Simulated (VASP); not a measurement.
**Ga: relaxation of shape and atoms at fixed volume with PBEsol**

The system is Ga.

```
Ga
1.0
     1.35938   -3.94582    0.00000
     1.35938    3.94582    0.00000
     0.00000    0.00000    3.28355
Ga
2
Cartesian
  1.3594 -2.8906 0.8209
  1.3594 2.8906 2.4627
```

```
Program                : VASP 6.6.1
Task                   : relaxation of shape and atoms at fixed volume
Functional             : PBEsol
Potentials or basis    : VASP PAW PBE potentials, release 64 (Ga_d)
Cutoff                 : 600 eV
k mesh                 : 16 × 16 × 14
Occupations            : fermi-dirac, width 0.15 eV
Spin                   : no spin polarisation
Dipole correction      : no
Further INCAR settings : ALGO = Fast; EDIFF = 1e-06; IBRION = 2; EDIFFG = -0.001; NSW = 80; ISIF = 4
```

```yaml
Energy_gained_by_relaxing: 0.0 meV/atom
Ionic_steps: 11
Pressure_after_relaxing: 1.3 GPa
Band_gap_on_the_k_mesh: zero (bands 13 and 14 overlap by 8.88 eV)
```

Final structure:
```yaml
crystal:
  lattice:
    - [1.35931, -3.95035, 0.00000]
    - [1.35931, 3.95035, 0.00000]
    - [0.00000, 0.00000, 3.27995]
  atoms:
    - { symbol: Ga, position: [0.86637, 0.13363, 0.25000] }
    - { symbol: Ga, position: [0.13363, 0.86637, 0.75000] }
```

Levels at points of the mesh, in eV from the Fermi level:
```tsv
k point	band 9	band 10	band 11	band 12	band 13	band 14	band 15	band 16	band 17
(0.00, 0.00, 0.00)	-14.79	-14.64	-11.70	-2.24	-1.49	1.53	5.40	9.86	10.60
(0.50, 0.00, 0.00)	-14.71	-14.66	-6.19	-5.37	-1.52	0.13	6.20	6.75	8.75
(0.50, 0.50, 0.00)	-14.74	-14.70	-9.59	-8.81	3.87	4.80	6.00	6.26	7.73
(0.00, 0.00, 0.50)	-14.71	-14.71	-8.11	-8.11	1.65	1.65	2.61	2.61	12.17
(0.50, 0.00, 0.50)	-14.66	-14.66	-2.88	-2.88	-1.77	-1.77	2.05	2.05	4.57
(0.50, 0.50, 0.50)	-14.79	-14.79	-6.21	-6.21	-4.66	-4.66	11.33	11.33	12.30
```

Run time: 51 min on 1 thread of Intel Xeon 8259CL, on a shared host, peak memory 0.49 GiB.

Caveat: the PAW data sets were made with another functional, which shifts forces and pressure a little.
